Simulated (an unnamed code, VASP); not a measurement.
**RbNa2 in VASP and in the unnamed code**

```
CELL_PARAMETERS angstrom
0.00000 4.62102 4.62102
4.62102 0.00000 4.62102
4.62102 4.62102 0.00000
ATOMIC_POSITIONS crystal
Rb 0.00000 0.00000 0.00000
Na 0.25000 0.25000 0.25000
Na 0.75000 0.75000 0.75000
```

Change from the starting cell: species swapped into the Na2Te type (Fm-3m, No. 225).

Alike in both runs: functional PBE; k mesh 4 × 4 × 4; occupations gaussian, width 0.1 eV; no spin polarisation.

The unnamed code relaxed the structure, and its values are those at the end. VASP's run is a single point on that final structure, the one shown.

|  | VASP | unnamed code |
| --- | --- | --- |
| version | VASP 6.6.1 | unnamed code |
| potentials or method | VASP PAW PBE potentials, release 64 (Rb_sv, Na_pv) | scalar-relativistic, plane waves, PAW |
| plane-wave cutoff (eV) | 520 | 420 |
| valence electrons in the cell | 23 | 27 |

VASP gave:

```
gap on the k mesh at the Fermi level (eV) : none
pressure (GPa)                            : 0.1
```

Problem. What did the unnamed code give for the same quantities?

Solution. gap on the k mesh at the Fermi level (eV): none; pressure (GPa): 0.0.

A gap of «none» marks a metal or a gap that the smearing closes. VASP's potentials hold 23 valence electrons a cell and the unnamed code's 27, so a difference there can come from the potentials and not from the codes.

Run times:

- unnamed code: 24 s of wall time on 1 thread of an Arm Neoverse N1, started by `dft run input.yaml --threads 1 --pin off --max-ram 2560MiB --backend cpu --events-out ev --progress --plain --runs-dir out`.

Each time is that of a single run on a shared host, so it is rough. The unnamed code's time covers its whole relaxation, of 9 steps. The unnamed code was a development build. These times show the scale of the cost.
